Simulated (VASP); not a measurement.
# Pt (Im-3m) in VASP: notebook

The runs below take Pt through single point, with PBE.

Everything below comes from runs of VASP 6.6.1. Logs are shortened: lines on timing, memory, paths and dates and some standing lists are left out, and cuts for length are marked.

## 1. The cell of the first run

Symmetry: Im-3m, No. 229, cubic system. Conventional cell: a = 3.184 Å, b = 3.184 Å, c = 3.184 Å, α = 90.00°, β = 90.00°, γ = 90.00°. Pt (site symmetry m-3m) has 14 Pt at 2.76 to 3.18 Å within 3.6 Å.

## 2. Single point, PBE (volume scaled by 1.02)

File INCAR:

```
  ALGO = Normal
  EDIFF = 1E-6
  ENCUT = 520
  GGA = PE
  ISIF = 2
  ISMEAR = -1
  LASPH = True
  LCHARG = False
  LREAL = False
  LWAVE = False
  NBANDS = 11
  NELM = 60
  PREC = Accurate
  SIGMA = 0.05
```

File KPOINTS:

```
k-points
0
Gamma
  15 15 15
```

File POSCAR:

```
Pt
1.0
   -1.5917987336      1.5917987336      1.5917987336
    1.5917987336     -1.5917987336      1.5917987336
    1.5917987336      1.5917987336     -1.5917987336
Pt
1
Direct
    0.0000000000      0.0000000000      0.0000000000
```

Potentials or basis: VASP PAW PBE potentials, release 64 (Pt).

Launch:

```console
$ cat potpaw_PBE.64/Pt/POTCAR > POTCAR
$ mpirun -np 1 vasp_std > vasp.out
```

OUTCAR:

```text
EDIFF = 1E-6
   ENCUT = 520
   GGA = PE
   ISIF = 2
   ISMEAR = -1
   LASPH = True
   LREAL = False
   NELM = 60
   PREC = Accurate

 ion  position               nearest neighbor table
   1  0.000  0.000  0.000-

  LATTYP: Found a body centered cubic cell.
 ALAT       =     3.1835974672

  Lattice vectors:

 A1 = (  -1.5917987336,   1.5917987336,   1.5917987336)
 A2 = (   1.5917987336,  -1.5917987336,   1.5917987336)
 A3 = (   1.5917987336,   1.5917987336,  -1.5917987336)

Analysis of symmetry for initial positions (statically):
=====================================================================
 Subroutine PRICEL returns:
 Original cell was already a primitive cell.

 Routine SETGRP: Setting up the symmetry group for a
 body centered cubic supercell.

 Subroutine GETGRP returns: Found 48 space group operations
 (whereof 48 operations were pure point group operations)
 out of a pool of 48 trial point group operations.

The static configuration has the point symmetry O_h .

Analysis of symmetry for dynamics (positions and initial velocities):
=====================================================================
 Subroutine PRICEL returns:
 Original cell was already a primitive cell.

 Routine SETGRP: Setting up the symmetry group for a
 body centered cubic supercell.

 Subroutine GETGRP returns: Found 48 space group operations
 (whereof 48 operations were pure point group operations)
 out of a pool of 48 trial point group operations.

The dynamic configuration has the point symmetry O_h .

 Subroutine INISYM returns: Found 48 space group operations
 (whereof 48 operations are pure point group operations),
 and found     1 'primitive' translations

----------------------------------------------------------------------------------------

                                     Primitive cell

  volume of cell :      16.1333

  direct lattice vectors                    reciprocal lattice vectors
    -1.591798734  1.591798734  1.591798734     0.000000000  0.314110063  0.314110063
     1.591798734 -1.591798734  1.591798734     0.314110063  0.000000000  0.314110063
     1.591798734  1.591798734 -1.591798734     0.314110063  0.314110063  0.000000000

  length of vectors
     2.757076282  2.757076282  2.757076282     0.444218711  0.444218711  0.444218711

[... 77 lines left out ...]
   NELM   =     60;   NELMIN=  2; NELMDL= -5     # of ELM steps
   EDIFF  = 0.1E-05   stopping-criterion for ELM
   LREAL  =      F    real-space projection
   EDIFFG = 0.1E-04   stopping-criterion for IOM
   NSW    =      0    number of steps for IOM
   IBRION =     -1    ionic relax: 0-MD 1-quasi-New 2-CG
   NFREE  =      0    steps in history (QN), initial steepest desc. (CG)
   ISIF   =      2    stress and relaxation
   ISYM   =      2    0-nonsym 1-usesym 2-fastsym
   POTIM  = 0.5000    time-step for ionic-motion
   TEBEG  =    0.0;   TEEND  =   0.0 temperature during run
   PSTRESS=    0.0 pullay stress
   NELECT =      10.0000    total number of electrons
   NUPDOWN=      -1.0000    fix difference up-down
   EMIN   =  10.00;   EMAX   =-10.00  energy-range for DOS
   EFERMI =   0.00;   METHOD = LEGACY
   ISMEAR =    -1;   SIGMA  =   0.05  broadening in eV -4-tet -1-fermi 0-gaus
   EFERMI_NEDOS =   21; number of points for ismear=-14 and -15
   IALGO  =     38    algorithm
   IMIX   =      4    mixing-type and parameters
     AMIX     =   0.40;   BMIX     =  1.00
     AMIX_MAG =   1.60;   BMIX_MAG =  1.00
  volume/ion in A,a.u.               =      16.13       108.87
  Fermi-wavevector in a.u.,A,eV,Ry     =   1.395833  2.637741 26.508894  1.948349
  Thomas-Fermi vector in A             =   2.519246
   LORBIT       =      0    0 simple, 1 ext, 2 COOP (PROOUT), +10 PAW based schemes
   GGA     = PE    functional components
   LHFCALC =     F    Hartree Fock is set to
   AEXX    =    0.0000 exact exchange contribution
   IVDW    =     0    specifies the selected vdW correction
   LEPSILON=     F    determine dielectric tensor
   LRPA    =     F    only Hartree local field effects (RPA)
 non-spin polarized calculation
  energy-cutoff  :      520.00
  volume of cell :       16.13
 maximum number of plane-waves:       448
 NGX is ok and might be reduce to    24
   NGX = 11   NGY = 11   NGZ = 11

 number of electron      10.0000000 magnetization

 number of electron       9.9999999 magnetization

 Free energy of the ion-electron system (eV)
  ---------------------------------------------------
  ext. energy  EPLUGINS =         0.00000000
  ---------------------------------------------------
  free energy    TOTEN  =        -6.00950403 eV

  energy without entropy =       -6.00323699  energy(sigma->0) =       -6.00637051

 E-fermi :   9.8567     XC(G=0): -13.0797

 val. band max:        9.8344780152   @ k =  -0.2667   0.3333   0.1333
 cond. band min:       9.8636238765   @ k =   0.4667   0.0667   0.0000
 fundamental gap:      0.0291458614
 Fermi energy:         9.8566909719

 k-point     1 :       0.0000    0.0000    0.0000
  band No.  band energies     occupation
      1       0.5499      2.00000
      2       6.4637      2.00000
      3       6.4637      2.00000
      4       6.4637      2.00000
      5       8.8703      2.00000
      6       8.8703      2.00000
      7      26.9343      0.00000
      8      26.9343      0.00000
      9      26.9343      0.00000
     10      36.7130      0.00000
     11      36.7161      0.00000
[... 309 lines left out ...]
 k-point    24 :       0.4000    0.2000    0.0000
  band No.  band energies     occupation
      1       4.2970      2.00000
      2       5.3896      2.00000
      3       7.1937      2.00000
      4       8.6836      2.00000
      5       9.5065      1.99819
      6      14.3381      0.00000
      7      15.4969      0.00000
      8      21.0445      0.00000
      9      25.2717      0.00000
     10      32.5249      0.00000
     11      33.0049      0.00000

 [... further k-points ...]
[... 5 lines left out ...]
  --------------------------------------------------------------------------------------
  -------------------------------------------------------------------------------------
  Total       -0.4875672     -0.4875672     -0.4875672      0.0000000      0.0000000      0.0000000
  in kB      -48.4195319    -48.4195319    -48.4195319      0.0000000      0.0000000      0.0000000
  external PRESSURE =     -48.4195319 kB  Pullay stress =       0.0000000 kB

 VOLUME and BASIS-vectors are now :
 -----------------------------------------------------------------------------
  energy-cutoff  :      520.00
  volume of cell :       16.13
      direct lattice vectors                 reciprocal lattice vectors
    -1.591798734  1.591798734  1.591798734     0.000000000  0.314110063  0.314110063
     1.591798734 -1.591798734  1.591798734     0.314110063  0.000000000  0.314110063
     1.591798734  1.591798734 -1.591798734     0.314110063  0.314110063  0.000000000

 POSITION                                       TOTAL-FORCE (eV/Angst)
 -----------------------------------------------------------------------------------
      0.00000      0.00000      0.00000        -0.000000      0.000000     -0.000000
 -----------------------------------------------------------------------------------
    total drift:                                0.000000      0.000000     -0.000000

  FREE ENERGIE OF THE ION-ELECTRON SYSTEM (eV)
  ---------------------------------------------------
  free  energy   TOTEN  =        -6.0095040264 eV

  energy  without entropy=       -6.0032369867  energy(sigma->0) =       -6.00637051
```

OSZICAR:

```text
N       E                     dE             d eps       ncg     rms          rms(c)
DAV:   1     0.398574724835E+02    0.39857E+02   -0.53255E+03  2688   0.842E+02
DAV:   2    -0.574584529523E+01   -0.45603E+02   -0.43681E+02  3024   0.174E+02
DAV:   3    -0.637314783082E+01   -0.62730E+00   -0.62543E+00  3089   0.195E+01
DAV:   4    -0.637562845504E+01   -0.24806E-02   -0.24804E-02  3042   0.146E+00
DAV:   5    -0.637564954901E+01   -0.21094E-04   -0.21094E-04  3136   0.125E-01    0.102E+01
DAV:   6    -0.604155408825E+01    0.33410E+00   -0.81613E-01  2847   0.698E+00    0.542E+00
DAV:   7    -0.601233357118E+01    0.29221E-01   -0.11110E-01  3003   0.253E+00    0.235E+00
DAV:   8    -0.600983547425E+01    0.24981E-02   -0.67051E-03  2838   0.693E-01    0.572E-01
DAV:   9    -0.600950169030E+01    0.33378E-03   -0.58681E-04  2943   0.198E-01    0.374E-02
DAV:  10    -0.600950395245E+01   -0.22622E-05   -0.71495E-06  3240   0.213E-02    0.441E-03
DAV:  11    -0.600950402638E+01   -0.73929E-07   -0.69547E-08  1749   0.271E-03
   1 F= -.60095040E+01 E0= -.60063705E+01  d E =-.626704E-02
```

It took 24 s on 1 thread of Intel Xeon Platinum 8375C at 2.90GHz (Ice Lake), shared host; peak memory 0.15 GiB.

What came out:

- Free energy: -6.0095 eV
- Pressure: -4.8 GPa
- Band gap on the k mesh: zero (band 5 reaches 10.74 eV, above the bottom of band 6 at 8.73 eV)

Levels at points of the mesh, in eV from the Fermi level:
```
           k point  band 1  band 2  band 3  band 4  band 5  band 6  band 7  band 8  band 9  band 10
(0.00, 0.00, 0.00)   -9.31   -3.39   -3.39   -3.39   -0.99   -0.99   17.08   17.08   17.08    26.86
```

Caveat: spin-orbit coupling is left out, which moves the levels of the heavy elements.

(Continued in part 2 of 2.)
